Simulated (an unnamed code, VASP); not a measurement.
**HgTe in VASP and in the unnamed code**

```
Hg Te
1.0
     2.96643   -3.47839    0.00000
     2.96643    3.47839    0.00000
     0.00000    0.00000    5.87818
Hg Te
2 2
Cartesian
  2.9664 1.1691 4.4086
  2.9664 -1.1691 1.4695
  3.0725 -1.7775 4.4086
  3.0725 1.9896 1.4695
```

Change from the starting cell: all Te atoms moved +0.150 Å, as atom 3 along Cartesian [1 1 0].

Alike in both runs: task single point; functional PBE; k mesh 10 × 10 × 8; occupations gaussian, width 0.15 eV; no spin polarisation.

|  | VASP | unnamed code |
| --- | --- | --- |
| version | VASP 6.6.1 | unnamed code |
| potentials or method | VASP PAW PBE potentials, release 64 (Hg, Te), cutoff 520 eV | scalar-relativistic, plane waves, PAW |
| valence electrons in the cell | 36 | 72 |

|  | VASP | unnamed code | unnamed code less VASP |
| --- | --- | --- | --- |
| gap on the k mesh at the Fermi level (eV) | none | none | - |
| pressure (GPa) | 0.4 | 0.3 | -0.09 |
| traceless stress, the component that is largest in VASP (GPa) | 0.41 | 0.39 | -0.016 |
| rms of the force components (eV/Å) | 0.172 | 0.169 | -0.0028 |

Atom by atom the forces differ by 0.005 eV/Å (rms over components). A gap of «none» marks a metal or a gap that the smearing closes. VASP's potentials hold 36 valence electrons a cell and the unnamed code's 72, so a difference there can come from the potentials and not from the codes.

Neither program's run includes spin-orbit coupling.

How long it took:

|  | VASP | unnamed code |
| --- | --- | --- |
| wall time | not given | 35 s |
| run on | 1 core | 1 thread |
| processor | Intel Xeon Platinum 8488C (Sapphire Rapids) | AMD EPYC 9R45 (Zen 5) |
| launch command | `mpirun -np 1 vasp_std > vasp.out` | `dft run input.yaml --threads 1 --pin off --max-ram 2560MiB --backend cpu --events-out ev --progress --plain --runs-dir out` |

Each run was timed once on a host shared with other jobs, which can slow it. A run may also have computed things that aren't shown. The unnamed code was a development build. These times show the scale of the cost.
